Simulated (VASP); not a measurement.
Set up this calculation in VASP 6.6.1, as the native input.

| Item | Value |
| --- | --- |
| Task | single point |
| Functional | PBE |
| Potentials or basis | VASP PAW PBE potentials, release 64 (Sm) |
| Cutoff | 520 eV |
| k mesh | 11 × 11 × 11 |
| Occupations | fermi-dirac, width 0.08 eV |
| Spin | collinear spin, ferromagnetic start |
| Starting moments | [5.0] μB |
| Dipole correction | no |
| k mesh for the DOS | 17 × 17 × 17 |
| Occupations for the DOS | tetrahedron |
| Further INCAR settings | ALGO = Normal; EDIFF = 1e-06; NBANDS = 18 |

Sm:

```
Sm
1.0
     3.36953    0.00000    0.00000
     0.00000    3.36953    0.00000
     0.00000    0.00000    3.36953
Sm
1
Direct
  0.00000 0.00000 0.00000
```

This isn't the form of Sm at room conditions, which is rhombohedral.

One way to write it, as run:

POSCAR

```
Sm
1.0
    3.3695265129      0.0000000000      0.0000000000
    0.0000000000      3.3695265129      0.0000000000
    0.0000000000      0.0000000000      3.3695265129
Sm
1
Direct
    0.0000000000      0.0000000000      0.0000000000
```

INCAR.step1

```
SYSTEM = Sm
  PREC = Accurate
  ENCUT = 520
  EDIFF = 1E-6
  ISMEAR = -1
  SIGMA = 0.08
  LREAL = .FALSE.
  LASPH = .TRUE.
  NELM = 150
  ALGO = Normal
  ISIF = 2
  LWAVE = .FALSE.
  LCHARG = .TRUE.
  ISPIN = 2
  MAGMOM = 5
  LMAXMIX = 6
  GGA = PE
  NBANDS = 18
```

KPOINTS.step1

```
regular mesh
0
G
  11 11 11
  0 0 0
```

INCAR.step2

```
SYSTEM = Sm
  PREC = Accurate
  ENCUT = 520
  EDIFF = 1E-6
  ISMEAR = -5
  SIGMA = 0.08
  LREAL = .FALSE.
  LASPH = .TRUE.
  NELM = 150
  ALGO = Normal
  ISIF = 2
  LWAVE = .FALSE.
  LCHARG = .FALSE.
  ISPIN = 2
  MAGMOM = 5
  LORBIT = 11
  LMAXMIX = 6
  GGA = PE
  NBANDS = 18
  NEDOS = 2001
  ICHARG = 11
```

KPOINTS.step2

```
regular mesh
0
G
  17 17 17
  0 0 0
```

Potentials or basis: VASP PAW PBE potentials, release 64 (Sm).

Command:

```sh
$ cat potpaw_PBE.64/Sm/POTCAR > POTCAR
$ cp INCAR.step1 INCAR
$ cp KPOINTS.step1 KPOINTS
$ mpirun -np 1 vasp_std > vasp.out
$ cp INCAR.step2 INCAR
$ cp KPOINTS.step2 KPOINTS
$ mpirun -np 1 vasp_std > vasp.out
```

Results of the run:

- Net moment: 6.30 μB per cell
- Site moments: Sm +5.66 μB
- Valence electrons inside the program's atomic spheres: Sm 13.67

Caveat: the magnetic or orbital state may not be the lowest.

Run time: 3.2 min on 1 thread of AMD EPYC 9R45 96-Core Processor (Zen 5), with other jobs on the host, peak memory 0.29 GiB.
